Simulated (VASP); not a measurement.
# LaB6 (Pm-3m) in VASP: single point with r2SCAN

Aim: the single point of LaB6 with r2SCAN.

Everything below comes from runs of VASP 6.6.1. Logs are shortened: lines on timing, memory, paths and dates and some standing lists are left out, and cuts for length are marked.

## 1. The cell of the first run

Symmetry: Pm-3m, No. 221, cubic system. The conventional cell has a = 4.113 Å, b = 4.113 Å, c = 4.113 Å, α = 90.00°, β = 90.00°, γ = 90.00°. Within 4.2 Å of La (site symmetry m-3m) lie 24 B at 3.03 Å and 6 La at 4.11 Å. B (site symmetry 4mm) has 5 B at 1.70 Å within 2.3 Å.

## 2. Single point, r2SCAN

POSCAR reads:

```
LaB6
1.0
    4.1131890000      0.0000000000      0.0000000000
    0.0000000000      4.1131890000      0.0000000000
    0.0000000000      0.0000000000      4.1131890000
La B
1 6
Direct
    0.0000000000      0.0000000000      0.0000000000
    0.2070000000      0.5000000000      0.5000000000
    0.5000000000      0.2070000000      0.5000000000
    0.7930000000      0.5000000000      0.5000000000
    0.5000000000      0.7930000000      0.5000000000
    0.5000000000      0.5000000000      0.2070000000
    0.5000000000      0.5000000000      0.7930000000
```

INCAR.step1 reads:

```
ALGO     = Normal         # electronic algorithm
EDIFF    = 1E-5           # SCF threshold, eV
ENCUT    = 550            # plane-wave cutoff, eV
GGA      = PE             # functional
GGA_COMPAT= F            
ISMEAR   = -1             # smearing method
LASPH    = T              # aspherical terms in the spheres
LCHARG   = F              # write CHGCAR
LMAXMIX  = 6              # l up to which the mixer works
LREAL    = F              # projectors in reciprocal space
LWAVE    = T              # write WAVECAR
NBANDS   = 24             # bands
NELM     = 200            # most SCF steps
PREC     = Accurate       # precision mode
SIGMA    = 0.0491         # smearing width, eV
```

INCAR.step2 reads:

```
ALGO     = Normal         # electronic algorithm
EDIFF    = 1E-6           # SCF threshold, eV
ENCUT    = 550            # plane-wave cutoff, eV
GGA_COMPAT= F            
ISIF     = 2              # what is computed and relaxed
ISMEAR   = -1             # smearing method
ISTART   = 1            
LASPH    = T              # aspherical terms in the spheres
LCHARG   = F              # write CHGCAR
LMAXMIX  = 6              # l up to which the mixer works
LMIXTAU  = T            
LREAL    = F              # projectors in reciprocal space
LWAVE    = F              # write WAVECAR
METAGGA  = R2SCAN         # meta-GGA
NBANDS   = 24             # bands
NELM     = 200            # most SCF steps
PREC     = Accurate       # precision mode
SIGMA    = 0.0491         # smearing width, eV
```

KPOINTS reads:

```
k-points
0
Gamma
  5 5 5
```

Potentials or basis: VASP PAW PBE potentials, release 64 (La, B).

The run is started by

```console
$ cat potpaw_PBE.64/La/POTCAR potpaw_PBE.64/B/POTCAR > POTCAR
$ cp INCAR.step1 INCAR
$ mpirun -np 1 vasp_std > vasp.out
$ cp INCAR.step2 INCAR
$ mpirun -np 1 vasp_std > vasp.out
```

OUTCAR:

```text
EDIFF = 1E-6
   ENCUT = 550
   ISIF = 2
   ISMEAR = -1
   ISTART = 1
   LASPH = T
   LREAL = F
   METAGGA = R2SCAN
   NELM = 200
   PREC = Accurate

 ion  position               nearest neighbor table
   1  0.000  0.000  0.000-
   2  0.207  0.500  0.500-   4 1.70   3 1.70   5 1.70   6 1.70   7 1.70
   3  0.500  0.207  0.500-   5 1.70   4 1.70   2 1.70   6 1.70   7 1.70
   4  0.793  0.500  0.500-   2 1.70   3 1.70   5 1.70   6 1.70   7 1.70
   5  0.500  0.793  0.500-   3 1.70   2 1.70   4 1.70   6 1.70   7 1.70
   6  0.500  0.500  0.207-   7 1.70   3 1.70   4 1.70   5 1.70   2 1.70
   7  0.500  0.500  0.793-   6 1.70   3 1.70   4 1.70   5 1.70   2 1.70

  LATTYP: Found a simple cubic cell.
 ALAT       =     4.1131890000

  Lattice vectors:

 A1 = (   4.1131890000,   0.0000000000,   0.0000000000)
 A2 = (   0.0000000000,   4.1131890000,   0.0000000000)
 A3 = (   0.0000000000,   0.0000000000,   4.1131890000)

Analysis of symmetry for initial positions (statically):
=====================================================================
 Subroutine PRICEL returns:
 Original cell was already a primitive cell.

 Routine SETGRP: Setting up the symmetry group for a
 simple cubic supercell.

 Subroutine GETGRP returns: Found 48 space group operations
 (whereof 48 operations were pure point group operations)
 out of a pool of 48 trial point group operations.

The static configuration has the point symmetry O_h .

Analysis of symmetry for dynamics (positions and initial velocities):
=====================================================================
 Subroutine PRICEL returns:
 Original cell was already a primitive cell.

 Routine SETGRP: Setting up the symmetry group for a
 simple cubic supercell.

 Subroutine GETGRP returns: Found 48 space group operations
 (whereof 48 operations were pure point group operations)
 out of a pool of 48 trial point group operations.

The dynamic configuration has the point symmetry O_h .

 Subroutine INISYM returns: Found 48 space group operations
 (whereof 48 operations are pure point group operations),
 and found     1 'primitive' translations

----------------------------------------------------------------------------------------

                                     Primitive cell

  volume of cell :      69.5883

  direct lattice vectors                    reciprocal lattice vectors
     4.113189000  0.000000000  0.000000000     0.243120362  0.000000000  0.000000000
     0.000000000  4.113189000  0.000000000     0.000000000  0.243120362  0.000000000
     0.000000000  0.000000000  4.113189000     0.000000000  0.000000000  0.243120362

  length of vectors
     4.113189000  4.113189000  4.113189000     0.243120362  0.243120362  0.243120362

  position of ions in fractional coordinates (direct lattice)
     0.000000000  0.000000000  0.000000000
     0.207000000  0.500000000  0.500000000
     0.500000000  0.207000000  0.500000000
     0.793000000  0.500000000  0.500000000
     0.500000000  0.793000000  0.500000000
     0.500000000  0.500000000  0.207000000
     0.500000000  0.500000000  0.793000000

  ion indices of the primitive-cell ions
   primitive index   ion index
                 1           1
                 2           2
                 3           3
                 4           4
                 5           5
                 6           6
                 7           7

----------------------------------------------------------------------------------------

 KPOINTS: k-points

Automatic generation of k-mesh.
 Grid dimensions read from file:
 generate k-points for:    5    5    5

 Generating k-lattice:

  Cartesian coordinates                     Fractional coordinates (reciprocal lattice)
     0.048624072  0.000000000  0.000000000     0.200000000  0.000000000  0.000000000
     0.000000000  0.048624072  0.000000000     0.000000000  0.200000000  0.000000000
     0.000000000  0.000000000  0.048624072     0.000000000  0.000000000  0.200000000

  Length of vectors
     0.048624072  0.048624072  0.048624072

  Shift w.r.t. Gamma in fractional coordinates (k-lattice)
     0.000000000  0.000000000  0.000000000

 Subroutine IBZKPT returns following result:
 ===========================================

 Found     10 irreducible k-points:

 Following reciprocal coordinates:
            Coordinates               Weight
  0.000000  0.000000  0.000000      1.000000
  0.200000  0.000000  0.000000      6.000000
  0.400000  0.000000  0.000000      6.000000
  0.200000  0.200000  0.000000     12.000000
  0.400000  0.200000  0.000000     24.000000
  0.400000  0.400000  0.000000     12.000000
  0.200000  0.200000  0.200000      8.000000
  0.400000  0.200000  0.200000     24.000000
  0.400000  0.400000  0.200000     24.000000
  0.400000  0.400000  0.400000      8.000000
   k-points           NKPTS =     10   k-points in BZ     NKDIM =     10   number of bands    NBANDS=     24
   number of dos      NEDOS =    301   number of ions     NIONS =      7
   total plane-waves  NPLWV =  32768
   dimension x,y,z NGX =    32 NGY =   32 NGZ =   32
   dimension x,y,z NGXF=    64 NGYF=   64 NGZF=   64
   ions per type =               1   6
   NGX,Y,Z   is equivalent  to a cutoff of  12.93, 12.93, 12.93 a.u.
   NGXF,Y,Z  is equivalent  to a cutoff of  25.87, 25.87, 25.87 a.u.
 SYSTEM =  unknown system
   PREC   = accura    normal or accurate (medium, high low for compatibility)
   ISTART =      1    job   : 0-new  1-cont  2-samecut
   ICHARG =      0    charge: 1-file 2-atom 10-const
   ISPIN  =      1    spin polarized calculation?
   LNONCOLLINEAR =      F non collinear calculations
   LSORBIT =      F    spin-orbit coupling
   LASPH  =      T    aspherical Exc in radial PAW
   ENCUT  =  550.0 eV  40.42 Ry    6.36 a.u.   7.87  7.87  7.87*2*pi/ulx,y,z
   NELM   =    200;   NELMIN=  2; NELMDL=  0     # of ELM steps
   EDIFF  = 0.1E-05   stopping-criterion for ELM
   LREAL  =      F    real-space projection
   EDIFFG = 0.1E-04   stopping-criterion for IOM
   NSW    =      0    number of steps for IOM
   IBRION =     -1    ionic relax: 0-MD 1-quasi-New 2-CG
   NFREE  =      0    steps in history (QN), initial steepest desc. (CG)
   ISIF   =      2    stress and relaxation
   ISYM   =      2    0-nonsym 1-usesym 2-fastsym
   POTIM  = 0.5000    time-step for ionic-motion
   TEBEG  =    0.0;   TEEND  =   0.0 temperature during run
   PSTRESS=    0.0 pullay stress
   NELECT =      29.0000    total number of electrons
   NUPDOWN=      -1.0000    fix difference up-down
   EMIN   =  10.00;   EMAX   =-10.00  energy-range for DOS
   EFERMI =   0.00;   METHOD = LEGACY
   ISMEAR =    -1;   SIGMA  =   0.05  broadening in eV -4-tet -1-fermi 0-gaus
   EFERMI_NEDOS =   21; number of points for ismear=-14 and -15
   IALGO  =     38    algorithm
   IMIX   =      4    mixing-type and parameters
     AMIX     =   0.40;   BMIX     =  1.00
     AMIX_MAG =   1.60;   BMIX_MAG =  1.00
  volume/ion in A,a.u.               =       9.94        67.09
  Fermi-wavevector in a.u.,A,eV,Ry     =   1.222819  2.310793 20.344604  1.495286
  Thomas-Fermi vector in A             =   2.357952
   LORBIT       =      0    0 simple, 1 ext, 2 COOP (PROOUT), +10 PAW based schemes
   METAGGA = R2SCAN    functional components
   LHFCALC =     F    Hartree Fock is set to
   AEXX    =    0.0000 exact exchange contribution
   IVDW    =     0    specifies the selected vdW correction
   LEPSILON=     F    determine dielectric tensor
   LRPA    =     F    only Hartree local field effects (RPA)
 non-spin polarized calculation
  energy-cutoff  :      550.00
  volume of cell :       69.59
 maximum number of plane-waves:      2052
 NGX is ok and might be reduce to    32

 number of electron      29.0000001 magnetization

 Free energy of the ion-electron system (eV)
  ---------------------------------------------------
  ext. energy  EPLUGINS =         0.00000000
  ---------------------------------------------------
  free energy    TOTEN  =       -77.97662424 eV

  energy without entropy =      -77.96120247  energy(sigma->0) =      -77.96891336

 E-fermi :   9.0505     XC(G=0): -12.0506

 val. band max:        8.9415372386   @ k =   0.4000   0.2000   0.2000
 cond. band min:       9.1048222982   @ k =   0.2000   0.2000   0.0000
 fundamental gap:      0.1632850597
 Fermi energy:         9.0504746440

 k-point     1 :       0.0000    0.0000    0.0000
  band No.  band energies     occupation
      1     -25.3097      2.00000
      2      -8.6219      2.00000
      3      -8.6219      2.00000
      4      -8.6219      2.00000
      5      -8.2243      2.00000
      6       0.3530      2.00000
[... 16 lines left out ...]
     23      11.3562      0.00000
     24      12.6302      0.00000

 k-point     2 :       0.2000    0.0000    0.0000
  band No.  band energies     occupation
      1     -25.2997      2.00000
      2      -9.1513      2.00000
      3      -8.5894      2.00000
      4      -8.5894      2.00000
      5      -7.6907      2.00000
      6      -1.1629      2.00000
[... 16 lines left out ...]
     23      11.6915      0.00000
     24      12.1956      0.00000

 k-point     3 :       0.4000    0.0000    0.0000
  band No.  band energies     occupation
      1     -25.2833      2.00000
      2      -9.5949      2.00000
      3      -8.5356      2.00000
      4      -8.5356      2.00000
      5      -7.1927      2.00000
      6      -2.3149      2.00000
[... 16 lines left out ...]
     23      11.5190      0.00000
     24      11.5190      0.00000
[... 136 lines left out ...]
 k-point     9 :       0.4000    0.4000    0.2000
  band No.  band energies     occupation
      1     -25.2491      2.00000
      2      -9.0952      2.00000
      3      -8.9948      2.00000
      4      -8.6419      2.00000
      5      -7.5627      2.00000
      6      -1.4567      2.00000
[... 16 lines left out ...]
     23      12.4404      0.00000
     24      12.8187      0.00000

 k-point    10 :       0.4000    0.4000    0.4000
  band No.  band energies     occupation
      1     -25.2342      2.00000
      2      -8.9503      2.00000
      3      -8.8982      2.00000
      4      -8.8982      2.00000
      5      -7.5153      2.00000
      6      -1.7021      2.00000
[... 16 lines left out ...]
     23      13.0427      0.00000
     24      13.2999      0.00000

------------------------ aborting loop because EDIFF is reached ----------------------------------------

  FORCE on cell =-STRESS in cart. coord.  units (eV):
  Direction    XX          YY          ZZ          XY          YZ          ZX
  --------------------------------------------------------------------------------------
  -------------------------------------------------------------------------------------
  Total        3.4097488      3.4097488      3.4097488      0.0000000     -0.0000000     -0.0000000
  in kB       78.5049377     78.5049377     78.5049377      0.0000000     -0.0000000     -0.0000000
  external PRESSURE =      78.5049377 kB  Pullay stress =       0.0000000 kB

 VOLUME and BASIS-vectors are now :
 -----------------------------------------------------------------------------
  energy-cutoff  :      550.00
  volume of cell :       69.59
      direct lattice vectors                 reciprocal lattice vectors
     4.113189000  0.000000000  0.000000000     0.243120362  0.000000000  0.000000000
     0.000000000  4.113189000  0.000000000     0.000000000  0.243120362  0.000000000
     0.000000000  0.000000000  4.113189000     0.000000000  0.000000000  0.243120362

 POSITION                                       TOTAL-FORCE (eV/Angst)
 -----------------------------------------------------------------------------------
      0.00000      0.00000      0.00000         0.000000     -0.000000      0.000000
      0.85143      2.05659      2.05659        -2.059959     -0.000000      0.000000
      2.05659      0.85143      2.05659         0.000000     -2.059959     -0.000000
      3.26176      2.05659      2.05659         2.059959      0.000000     -0.000000
      2.05659      3.26176      2.05659        -0.000000      2.059959      0.000000
      2.05659      2.05659      0.85143        -0.000000     -0.000000     -2.059959
      2.05659      2.05659      3.26176         0.000000      0.000000      2.059959
 -----------------------------------------------------------------------------------
    total drift:                               -0.000000     -0.000000     -0.000000

  FREE ENERGIE OF THE ION-ELECTRON SYSTEM (eV)
  ---------------------------------------------------
  free  energy   TOTEN  =       -77.9766242431 eV

  energy  without entropy=      -77.9612024722  energy(sigma->0) =      -77.96891336
```

Run time: 95 s. Hardware: 1 thread of Intel Xeon 8481C, shared host; peak memory 0.2 GiB.

Results:

```
Free energy            : -77.9766 eV
Pressure               : 7.9 GPa
Largest force          : 2.060 eV/Å
Band gap on the k mesh : zero (an odd number of electrons rules out a gap without spin polarisation)
```

Forces on the atoms (eV/Å):
```
La   0.000  0.000  0.000
B   -2.060  0.000  0.000
B    0.000 -2.060  0.000
B    2.060  0.000  0.000
B    0.000  2.060  0.000
B    0.000  0.000 -2.060
B    0.000  0.000  2.060
```

Caveat: the cell stands under pressure; the PAW data sets were made with another functional, which shifts forces and pressure a little; spin-orbit coupling is left out, which moves the levels of the heavy elements; an odd number of electrons without spin polarisation forces a metal; a magnetic or distorted state may lie lower.

The gap in the log of VASP goes by the Fermi energy; the results here count the filled bands.